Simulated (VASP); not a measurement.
# ZrS2 in VASP: single point with PBEsol

Aim: the single point of ZrS2 with PBEsol.

All numbers are computed with VASP 6.6.1; they aren't measurements. Logs are shortened: lines on timing, memory, paths and dates and some standing lists are left out, and cuts for length are marked.

### Step 1. The cell of the first run

The cell holds a slab with vacuum, 9 atoms: a = 6.355 Å, b = 6.355 Å, c = 24.240 Å, α = 90.00°, β = 90.00°, γ = 120.00°.

### Step 2. Single point, PBEsol

The input, INCAR:

```
PREC = Accurate
ENCUT = 400
EDIFF = 1E-6
ISMEAR = 0
SIGMA = 0.04
LREAL = F
LASPH = T
NELM = 120
ALGO = Normal
ISIF = 2
LWAVE = F
LCHARG = F
LDIPOL = T
IDIPOL = 3
DIPOL = 0.5 0.5 0.634
GGA = PS
NBANDS = 46
GGA_COMPAT = F
NELMDL = -8
```

The input, KPOINTS:

```
regular mesh
0
Gamma
  6 6 1
```

The input, POSCAR:

```
ZrS2
1.0
    6.3552853162      0.0000000000      0.0000000000
   -3.1776426581      5.5038385321      0.0000000000
    0.0000000000      0.0000000000     24.2400000000
S Zr
6 3
Direct
    0.6666670000      0.6666670000      0.5739700962
    0.3345763807      0.9982426298      0.5739701721
    1.0029782947      0.3344225290      0.5739678501
    0.3349072778      0.3320670624      0.6931654541
    1.0001980090      0.6662596798      0.6931878422
    0.6690977354      1.0010055615      0.6931616683
    0.3346940319      0.6664359626      0.6343400292
    0.0013976190     -0.0002670678      0.6333074385
    0.6681073927      0.3331671609      0.6330390579
```

Potentials or basis: VASP PAW PBE potentials, release 64 (S, Zr_sv).

Started as:

```console
cat potpaw_PBE.64/S/POTCAR potpaw_PBE.64/Zr_sv/POTCAR > POTCAR
mpirun -np 1 vasp_std > vasp.out
```

OUTCAR:

```text
PREC = Accurate
   ENCUT = 400
   EDIFF = 1E-6
   ISMEAR = 0
   LREAL = F
   LASPH = T
   NELM = 120
   ISIF = 2
   GGA = PS
   NELMDL = -8

 ion  position               nearest neighbor table
   1  0.667  0.667  0.574-   9 2.56   8 2.56   7 2.57
   2  0.335  0.998  0.574-   9 2.56   8 2.56   7 2.57
   3  0.003  0.334  0.574-   9 2.56   8 2.56   7 2.57
   4  0.335  0.332  0.693-   7 2.56   8 2.57   9 2.57
   5  0.000  0.666  0.693-   7 2.56   8 2.57   9 2.57
   6  0.669  0.001  0.693-   7 2.56   8 2.57   9 2.57
   7  0.335  0.666  0.634-   5 2.56   4 2.56   6 2.56   1 2.57   2 2.57   3 2.57   8 3.67   9 3.67
                             9 3.67   8 3.67   8 3.67   9 3.67
   8  0.001  1.000  0.633-   1 2.56   3 2.56   2 2.56   4 2.57   6 2.57   5 2.57   9 3.67   7 3.67
                             9 3.67   7 3.67   7 3.67   9 3.67
   9  0.668  0.333  0.633-   1 2.56   2 2.56   3 2.56   6 2.57   4 2.57   5 2.57   8 3.67   7 3.67
                             7 3.67   8 3.67   8 3.67   7 3.67

  LATTYP: Found a hexagonal cell.
 ALAT       =     6.3552853162
 C/A-ratio  =     3.8141481922

  Lattice vectors:

 A1 = (   6.3552853162,   0.0000000000,   0.0000000000)
 A2 = (  -3.1776426581,   5.5038385321,   0.0000000000)
 A3 = (   0.0000000000,   0.0000000000,  24.2400000000)

Analysis of symmetry for initial positions (statically):
=====================================================================
 Subroutine PRICEL returns:
 Original cell was already a primitive cell.

 Routine SETGRP: Setting up the symmetry group for a
 hexagonal supercell.

 Subroutine GETGRP returns: Found  1 space group operations
 (whereof  1 operations were pure point group operations)
 out of a pool of 24 trial point group operations.

The static configuration has the point symmetry C_1 .

Analysis of symmetry for dynamics (positions and initial velocities):
=====================================================================
 Subroutine PRICEL returns:
 Original cell was already a primitive cell.

 Routine SETGRP: Setting up the symmetry group for a
 hexagonal supercell.

 Subroutine GETGRP returns: Found  1 space group operations
 (whereof  1 operations were pure point group operations)
 out of a pool of 24 trial point group operations.

The dynamic configuration has the point symmetry C_1 .

 Subroutine INISYM returns: Found  1 space group operations
 (whereof  1 operations are pure point group operations),
 and found     1 'primitive' translations
[... 117 lines left out ...]
   EMIN   =  10.00;   EMAX   =-10.00  energy-range for DOS
   EFERMI =   0.00;   METHOD = LEGACY
   ISMEAR =     0;   SIGMA  =   0.04  broadening in eV -4-tet -1-fermi 0-gaus
   EFERMI_NEDOS =   21; number of points for ismear=-14 and -15
   IALGO  =     38    algorithm
   IMIX   =      4    mixing-type and parameters
     AMIX     =   0.40;   BMIX     =  1.00
     AMIX_MAG =   1.60;   BMIX_MAG =  1.00
  volume/ion in A,a.u.               =      94.21       635.75
  Fermi-wavevector in a.u.,A,eV,Ry     =   0.719572  1.359795  7.044887  0.517785
  Thomas-Fermi vector in A             =   1.808803
   LORBIT       =      0    0 simple, 1 ext, 2 COOP (PROOUT), +10 PAW based schemes
   GGA     = PS    functional components
   LHFCALC =     F    Hartree Fock is set to
   AEXX    =    0.0000 exact exchange contribution
   IVDW    =     0    specifies the selected vdW correction
   LEPSILON=     F    determine dielectric tensor
   LRPA    =     F    only Hartree local field effects (RPA)
 non-spin polarized calculation
 Gauss-broadening in eV      SIGMA  =   0.04
  energy-cutoff  :      400.00
  volume of cell :      847.88
 maximum number of plane-waves:     15445
 NGX is ok and might be reduce to    42
   NGX = 21   NGY = 21   NGZ = 79

 dipolmoment           0.000000      0.000000     -0.000007 electrons x Angstroem

 number of electron      72.0000011 magnetization

 dipolmoment           0.000000      0.000000      0.000238 electrons x Angstroem

 Free energy of the ion-electron system (eV)
  ---------------------------------------------------
  ext. energy  EPLUGINS =         0.00000000
  ---------------------------------------------------
  free energy    TOTEN  =       -67.53231609 eV

  energy without entropy =      -67.53231609  energy(sigma->0) =      -67.53231609

 E-fermi :  -3.5296     XC(G=0):  -2.7235

 val. band max:       -3.8087290025   @ k =   0.0000   0.0000   0.0000
 cond. band min:      -2.6966544566   @ k =   0.5000  -0.0000   0.0000
 fundamental gap:      1.1120745459
 Fermi energy:        -3.5296319890

 k-point     1 :       0.0000    0.0000    0.0000
  band No.  band energies     occupation
      1     -52.5523      2.00000
      2     -52.5325      2.00000
      3     -52.5274      2.00000
      4     -30.6816      2.00000
      5     -30.6814      2.00000
      6     -30.6779      2.00000
[... 969 lines left out ...]
     45      -0.3615      0.00000
     46       1.3921      0.00000

------------------------ aborting loop because EDIFF is reached ----------------------------------------

 vacuum level on the upper side and lower side of the slab       (xc-potential included)        -0.068        -0.067

  FORCE on cell =-STRESS in cart. coord.  units (eV):
  Direction    XX          YY          ZZ          XY          YZ          ZX
  --------------------------------------------------------------------------------------
  -------------------------------------------------------------------------------------
  Total       -2.7513948     -2.7506624     -1.3136541     -0.0000209      0.0000311      0.0009502
  in kB       -5.1991237     -5.1977397     -2.4823228     -0.0000394      0.0000588      0.0017955
  external PRESSURE =      -4.2930620 kB  Pullay stress =       0.0000000 kB

 VOLUME and BASIS-vectors are now :
 -----------------------------------------------------------------------------
  energy-cutoff  :      400.00
  volume of cell :      847.88
      direct lattice vectors                 reciprocal lattice vectors
     6.355285316  0.000000000  0.000000000     0.157349348  0.090845688  0.000000000
    -3.177642658  5.503838532  0.000000000     0.000000000  0.181691377  0.000000000
     0.000000000  0.000000000 24.240000000     0.000000000  0.000000000  0.041254125

 POSITION                                       TOTAL-FORCE (eV/Angst)
 -----------------------------------------------------------------------------------
      2.11843      3.66923     13.91304         0.026946     -0.000893      0.135192
     -1.04573      5.49417     13.91304        -0.013415      0.020935      0.135509
     -1.04375      1.84061     13.91298        -0.014172     -0.019996      0.135838
      1.07324      1.82764     16.80233         0.000598      0.002319     -0.137600
     -2.11588      3.66699     16.80287         0.000998     -0.001281     -0.140169
      4.24911      0.00553     16.80224        -0.001603     -0.000987     -0.137176
      0.00938      3.66796     15.37640         0.001746      0.000381     -0.004490
     -3.16791      5.50237     15.35137        -0.000790      0.002232      0.001977
      3.18733      1.83370     15.34487        -0.000308     -0.002709      0.010919
 -----------------------------------------------------------------------------------
    total drift:                               -0.001283      0.000154      0.002005

  FREE ENERGIE OF THE ION-ELECTRON SYSTEM (eV)
  ---------------------------------------------------
  free  energy   TOTEN  =       -67.5323160907 eV

  energy  without entropy=      -67.5323160907  energy(sigma->0) =      -67.53231609

 vacuum level on the upper side and lower side of the slab         2.546         2.546
```

OSZICAR:

```text
N       E                     dE             d eps       ncg     rms          rms(c)
DAV:   1     0.568691180380E+03    0.56869E+03   -0.26853E+04  2368   0.968E+02
DAV:   2     0.111173418538E+02   -0.55757E+03   -0.54912E+03  2600   0.255E+02
DAV:   3    -0.684917013373E+02   -0.79609E+02   -0.79213E+02  2452   0.884E+01
[... 19 lines left out ...]
DAV:  23    -0.675322963255E+02   -0.22263E-04   -0.73565E-07  1538   0.197E-03    0.192E-03
DAV:  24    -0.675323097755E+02   -0.13450E-04   -0.50827E-07  1492   0.131E-03    0.367E-04
DAV:  25    -0.675323133536E+02   -0.35781E-05   -0.86211E-08  1280   0.702E-04    0.215E-04
DAV:  26    -0.675323153202E+02   -0.19666E-05   -0.79072E-08  1274   0.520E-04    0.166E-04
DAV:  27    -0.675323160907E+02   -0.77053E-06   -0.38275E-08  1280   0.359E-04
   1 F= -.67532316E+02 E0= -.67532316E+02  d E =-.896479E-24
```

It took 31 min on 1 thread of Intel Xeon 8259CL, shared host; peak memory 0.85 GiB.

Results:

```
Free energy            : -67.5323 eV
Largest force          : 0.140 eV/Å
Band gap on the k mesh : 1.11 eV
```

Forces on the atoms (eV/Å):
```
S    0.027 -0.001  0.135
S   -0.013  0.021  0.136
S   -0.014 -0.020  0.136
S    0.001  0.002 -0.138
S    0.001 -0.001 -0.140
S   -0.002 -0.001 -0.137
Zr   0.002  0.000 -0.004
Zr  -0.001  0.002  0.002
Zr   0.000 -0.003  0.011
```

Caveat: the PAW data sets were made with another functional, which shifts forces and pressure a little.
